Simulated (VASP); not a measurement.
# Co14NiW5 in VASP: a series of runs, part 2 of 2

VASP 6.6.1. Earlier steps stand in the parts before.

## Step 4: Single point, PBE

INCAR

```
PREC     = Accurate       # precision mode
ENCUT    = 520            # plane-wave cutoff, eV
EDIFF    = 1E-6           # SCF threshold, eV
ISMEAR   = -1             # smearing method
SIGMA    = 0.2809         # smearing width, eV
LREAL    = Auto         
LASPH    = T              # aspherical terms in the spheres
NELM     = 100            # most SCF steps
ALGO     = Normal         # electronic algorithm
ISIF     = 2              # what is computed and relaxed
LWAVE    = F              # write WAVECAR
LCHARG   = T              # write CHGCAR
GGA      = PE             # functional
LELF     = T              # ELF
LVHAR    = T            
NBANDS   = 119            # bands
ISYM     = 0
```

KPOINTS

```
Automatic mesh
0
Gamma
  1 1 1
  0.25 0.25 0.25
```

POSCAR

```
Co14NiW5
1.0
    6.4067140000     -0.0639040000     -0.2633820000
   -0.0639040000      6.1558140000      0.0545630000
   -0.2633820000      0.0545630000      6.6380590000
Co W Ni
14 5 1
Direct
    0.7585726353      0.9394070444      0.4892287808
    0.6145664124      0.2063328848      0.6957716992
    0.2730927528      0.5222627411      0.8444445121
    0.3266610463      0.3541878381      0.2422977995
    0.5122548612      0.6094460218      0.5702908797
    0.5444748828      0.0727872050      0.1515610806
    0.2809655371      0.8115529321      0.1285105333
    1.0165200206      0.2687039528      0.9431691978
   -0.0379893113      0.5512794140      0.0622912271
    0.6798392027      0.4710158914      1.0040911611
    0.3529185491      1.0142500972      0.5117379742
    0.6261945899      0.7389560826      0.2185206131
    0.8317607006      0.5235161699      0.7240743392
    0.2938723849      0.1094391329      0.9263910383
    0.1137669716      0.6358674832      0.4138740459
    0.0443715337      0.8916736237      0.7785961642
    0.7039498554      0.8684101936      0.8962590805
    0.9535467788      0.9920682388      0.2146857746
    0.7625272662      0.3696543150      0.4164055348
    0.0461756710      0.2351819749      0.6052511143
```

Run with:

```bash
$ cat potpaw_PBE.64/Co/POTCAR potpaw_PBE.64/W_sv/POTCAR potpaw_PBE.64/Ni/POTCAR > POTCAR
$ mpirun -np 1 vasp_std > vasp.out
```

It took 2.8 min on 1 thread of Intel Xeon Platinum 8488C (Sapphire Rapids), shared host; peak memory 0.35 GiB.

The run converged. Its results:

- Free energy: -158.8652 eV
- Pressure: 6.5 GPa
- Largest force: 8.413 eV/Å

Forces in eV/Å, atoms in the order of the input:
```
Co  -0.488  0.035  1.466
Co  -0.968  0.293  1.719
Co   0.183  0.625 -0.522
Co  -0.352  1.050  0.070
Co  -1.205  0.358 -0.344
Co   1.400  2.214  1.704
Co  -0.164 -1.433 -0.125
Co  -2.179 -2.329  0.058
Co   5.474  5.240  3.655
Co  -7.344 -3.736 -0.022
Co  -0.180 -0.801 -0.533
Co   0.138 -2.769  2.172
Co   2.401  1.460 -1.153
Co   2.924  1.541 -1.889
W   -0.132  0.052  1.688
W    2.356 -3.537 -1.186
W   -3.764  0.591 -1.378
W    1.825  0.690 -0.004
W   -2.056  0.196 -4.397
Ni   2.132  0.258 -0.978
```

Stress tensor (GPa, compression positive):
```
 9.32 -1.53  0.66
-1.53  5.65  2.06
 0.66  2.06  4.49
```

Levels at points of the mesh, in eV from the Fermi level:
| k point | band 101 | band 102 | band 103 | band 104 | band 105 | band 106 | band 107 | band 108 |
| --- | --- | --- | --- | --- | --- | --- | --- | --- |
| (0.25, 0.25, 0.25) | -0.19 | -0.13 | -0.11 | -0.04 | 0.03 | 0.06 | 0.14 | 0.19 |

Caveat: the k points lie up to 1.02 Å⁻¹ apart, too coarse for converged energies, forces and pressures; atoms lie so close that the PAW spheres overlap strongly, which falsifies energies and pressures; the atoms stand as in a frame of molecular dynamics; so wide a smearing shifts energies and pressures; spin-orbit coupling is left out, which moves the levels of the heavy elements; the run has no spin polarisation.

## Step 5: Single point, PBE

INCAR

```
ALGO = Normal ; EDIFF = 1E-6
ENCUT = 520 ; GGA = PE
ISIF = 2 ; ISMEAR = -1
ISYM = 0 ; LASPH = T
LCHARG = F ; LREAL = Auto
LWAVE = F ; NBANDS = 119
NELM = 60 ; PREC = Accurate
SIGMA = 0.2025
```

KPOINTS is that of step 4.

POSCAR

```
Co14NiW5
1.0
    6.4067140000     -0.0639040000     -0.2633820000
   -0.0639040000      6.1558140000      0.0545630000
   -0.2633820000      0.0545630000      6.6380590000
Co W Ni
14 5 1
Direct
    0.7583012064      0.9986280885      0.5385281667
    0.6083654127      0.2654772255      0.6945468947
    0.2749564877      0.5097620221      0.8357243351
    0.3326756272      0.4608839800      0.1815927758
    0.4712205977      0.5558603045      0.5201187000
    0.5483219137      0.1446378588      0.1988015242
    0.2398673416      0.8469579983      0.0727705450
   -0.0880560134      0.2426879972      0.8976907023
    0.9996346359      0.5225312323      0.0817875976
    0.6120088456      0.4382192406     -0.0066038043
    0.3999296382     -0.0025404673      0.5055210994
    0.6349588298      0.7688291716      0.2381839481
    0.8545328961      0.5422740326      0.7279289752
    0.3093687686      0.1252317501      0.8649733522
    0.1057550200      0.6530026202      0.4482982430
    0.0809387185      0.8735470212      0.7444664857
    0.6930808514      0.8801503092      0.8836582169
    0.9414942521      0.9825166566      0.1711683465
    0.7208175753      0.4126237199      0.3572064344
    0.0476620291      0.2761748707      0.5313245018
```

Run with:

```bash
$ cat potpaw_PBE.64/Co/POTCAR potpaw_PBE.64/W_sv/POTCAR potpaw_PBE.64/Ni/POTCAR > POTCAR
$ mpirun -np 1 vasp_std > vasp.out
```

It took 2.7 min on 1 thread of Intel Xeon Platinum 8488C (Sapphire Rapids), shared host; peak memory 0.35 GiB.

It converged, with:

```yaml
Free_energy: -159.2657 eV
Pressure: 2.9 GPa
Largest_force: 4.001 eV/Å
```

Forces in eV/Å, atoms in the order of the input:
```
Co   1.324 -0.818 -1.659
Co  -1.263 -0.630  0.353
Co  -0.778  0.323 -1.014
Co  -0.099 -0.178  1.362
Co  -1.324  2.261  1.812
Co  -1.448 -2.566 -0.791
Co   2.816 -1.899  2.115
Co   0.796 -2.333 -0.908
Co  -0.966  2.147  0.977
Co   0.647  1.678 -1.163
Co  -1.485 -0.664  0.061
Co  -0.772 -0.354 -0.051
Co  -0.656  1.803 -0.920
Co   1.953  2.233 -0.096
W    0.541 -0.218 -3.298
W   -0.898  0.672  0.781
W   -3.275 -0.561 -1.088
W    0.926  1.708  2.658
W    2.682 -1.184  0.334
Ni   1.278 -1.420  0.534
```

Stress tensor (GPa, compression positive):
```
1.52 1.38 3.29
1.38 4.36 1.30
3.29 1.30 2.77
```

Levels at points of the mesh, in eV from the Fermi level:
```csv
k point,band 100,band 101,band 102,band 103,band 104,band 105,band 106,band 107
"(0.25, 0.25, 0.25)",-0.22,-0.16,-0.12,0.00,0.01,0.06,0.11,0.16
```

Caveat: the k points lie up to 1.02 Å⁻¹ apart, too coarse for converged energies, forces and pressures; the atoms stand as in a frame of molecular dynamics; spin-orbit coupling is left out, which moves the levels of the heavy elements; the run has no spin polarisation.

## Step 6: Single point, PBE

INCAR

```
SYSTEM = Co14NiW5
  PREC = Accurate
  ENCUT = 520
  EDIFF = 1E-7
  ISMEAR = -1
  SIGMA = 0.2025
  LREAL = Auto
  LASPH = .True.
  NELM = 80
  ALGO = Normal
  ISIF = 2
  LWAVE = .False.
  LCHARG = .True.
  GGA = PE
  LELF = .True.
  LVHAR = .True.
  NBANDS = 119
  ISYM = 0
```

KPOINTS is that of step 5.

POSCAR

```
Co14NiW5
1.0
    6.4067140000     -0.0639040000     -0.2633820000
   -0.0639040000      6.1558140000      0.0545630000
   -0.2633820000      0.0545630000      6.6380590000
Co W Ni
14 5 1
Direct
    0.7337855070      1.0125379444      0.4603224808
    0.5320535240      0.2414509336      0.6444900586
    0.2395107320      0.5387109446      0.8051118754
    0.3132042444      0.3764867439      0.2340896810
    0.4461856196      0.6579480567      0.5162507054
    0.4831419660      0.1006947421      0.2058098143
    0.2744059714      0.7644282626      0.1377753790
   -0.0873566776      0.2034983281      0.8407840823
    0.9744061670      0.5301062069      0.1143309904
    0.6068875988      0.4203953437     -0.0407418436
    0.3270964524     -0.0042864775      0.4733707852
    0.6691220184      0.7547679529      0.1688221348
    0.8023873170      0.5696581841      0.7166382698
    0.3296724453      0.1202704526      0.8805207172
    0.0978510476      0.6570968704      0.4287330119
    0.0932348576      0.8483424725      0.7809250073
    0.6180364396      0.8888981196      0.8129961974
    0.9361611784      1.0440295358      0.1601600136
    0.7205357914      0.4228449868      0.3918045119
    0.1159955069      0.2311532402      0.5218595849
```

Potentials or basis: VASP PAW PBE potentials, release 64 (Co, W_sv, Ni).

Run with:

```bash
$ cat potpaw_PBE.64/Co/POTCAR potpaw_PBE.64/W_sv/POTCAR potpaw_PBE.64/Ni/POTCAR > POTCAR
$ mpirun -np 1 vasp_std > vasp.out
```

It took 3.8 min on 1 thread of Intel Xeon Platinum 8488C (Sapphire Rapids), shared host; peak memory 0.35 GiB.

It converged, with:

| Item | Value |
| --- | --- |
| Free energy | -160.7587 eV |
| Pressure | -3.9 GPa |
| Largest force | 3.560 eV/Å |

Forces on the atoms (eV/Å):
```
Co   0.975 -1.170  0.875
Co   0.220  2.011  0.398
Co   1.199 -2.873  0.747
Co  -0.913  1.739 -0.131
Co   2.703 -1.126  0.269
Co   2.314 -1.141 -1.629
Co   0.859  1.026 -0.674
Co  -0.719  0.403 -0.833
Co  -0.699 -0.899 -2.120
Co  -0.385 -0.436  1.300
Co   0.675 -1.741 -0.474
Co  -0.315  0.169  0.495
Co   0.817  0.164 -0.449
Co  -1.176  0.797  0.929
W   -2.417  0.156  0.143
W   -2.293  2.039  0.626
W   -0.081 -0.091  1.096
W    1.299 -0.248  0.577
W    0.507 -1.043 -2.119
Ni  -2.570  2.263  0.974
```

Stress tensor (GPa, compression positive):
```
-5.94 -2.61 -2.66
-2.61 -1.05  2.08
-2.66  2.08 -4.78
```

Levels at points of the mesh, in eV from the Fermi level:
```csv
k point,band 101,band 102,band 103,band 104,band 105,band 106
"(0.25, 0.25, 0.25)",-0.20,-0.08,-0.02,0.01,0.03,0.13
```

Caveat: the k points lie up to 1.02 Å⁻¹ apart, too coarse for converged energies, forces and pressures; the atoms stand as in a frame of molecular dynamics; spin-orbit coupling is left out, which moves the levels of the heavy elements; the run has no spin polarisation. Spin polarisation is off, so any magnetic state and its effect on volume and gap are missing.

## Step 7: Summary

```tsv
cell	smearing	pressure (GPa)	largest force (eV/Å)
as given, atomic positions A	fermi-dirac 0.2809 eV	1.4	4.98
as given, atomic positions B	fermi-dirac 0.2809 eV	7.1	8.15
as given, atomic positions C	fermi-dirac 0.2809 eV	6.5	8.41
as given, atomic positions D	fermi-dirac 0.2025 eV	2.9	4.00
as given, atomic positions E	fermi-dirac 0.2025 eV	-3.9	3.56
```

Alike in all rows: task single point; level PBE; potentials or basis VASP PAW PBE potentials, release 64 (Co, W_sv, Ni); no spin polarisation; k mesh 1 × 1 × 1, shifted; cutoff (eV) 520.

Caveats: all runs use coarse meshes; the atoms stand as in a frame of molecular dynamics; spin-orbit coupling is left out, which moves the levels of the heavy elements; the run has no spin polarisation; so wide a smearing shifts energies and pressures (at least some runs); atoms lie so close that the PAW spheres overlap strongly, which falsifies energies and pressures (at least some runs).

Total energies depend on the potentials used, so only differences within one code and one set of settings carry meaning.
